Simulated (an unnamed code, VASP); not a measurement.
# Two plane-wave programs on B3N2

```
B N
1.0
     3.69117    0.00000    0.00000
    -1.84558    3.19665    0.00000
     0.00000    0.00000    3.53786
B N
3 2
Direct
  0.50000 0.00000 0.00000
  0.00000 0.50000 0.00000
  0.50000 0.50000 0.00000
  0.00000 0.00000 0.32398
  0.00000 0.00000 0.67602
```

Alike in both runs: task relaxation of cell and atoms; functional PBE; k mesh 6 × 6 × 6; occupations gaussian, width 0.1 eV; no spin polarisation.

```csv
,VASP,unnamed code
version,VASP 6.6.1,unnamed code
potentials or method,"VASP PAW PBE potentials, release 64 (B_h, N_h)","scalar-relativistic, plane waves, PAW"
plane-wave cutoff (eV),1330,420
valence electrons in the cell,19,19
```

```tsv
	VASP	unnamed code	unnamed code less VASP
gap on the k mesh at the Fermi level, each at its own relaxed structure (eV)	none	none	-
relaxed volume (Å³/atom)	11.69	16.25	+4.559
relaxed length of the cell vector where the two differ most in proportion (Å)	6.088	8.446	+2.3576
```

A gap of «none» marks a metal or a gap that the smearing closes. One of these differences is far larger than is usual between the two programs; its cause wasn't traced.

Noted on VASP's run: the volume moved by over 15 %.

Run times:

|  | VASP | unnamed code |
| --- | --- | --- |
| wall time | not given | 191 s |
| run on | 1 core | 1 thread |
| processor | Intel Xeon 6975P-C (Granite Rapids) | Intel Xeon at 2.5 GHz (Skylake/Cascade Lake) |
| launch command | `mpirun -np 1 vasp_std > vasp.out` | `dft run input.yaml --threads 1 --pin off --max-ram 2560MiB --backend cpu --events-out ev --progress --plain --runs-dir out` |

Each time is that of a single run on a host shared with other jobs, which can slow it. The unnamed code's time covers its whole relaxation, of 43 steps. The unnamed code was a development build. These times show the scale of the cost.
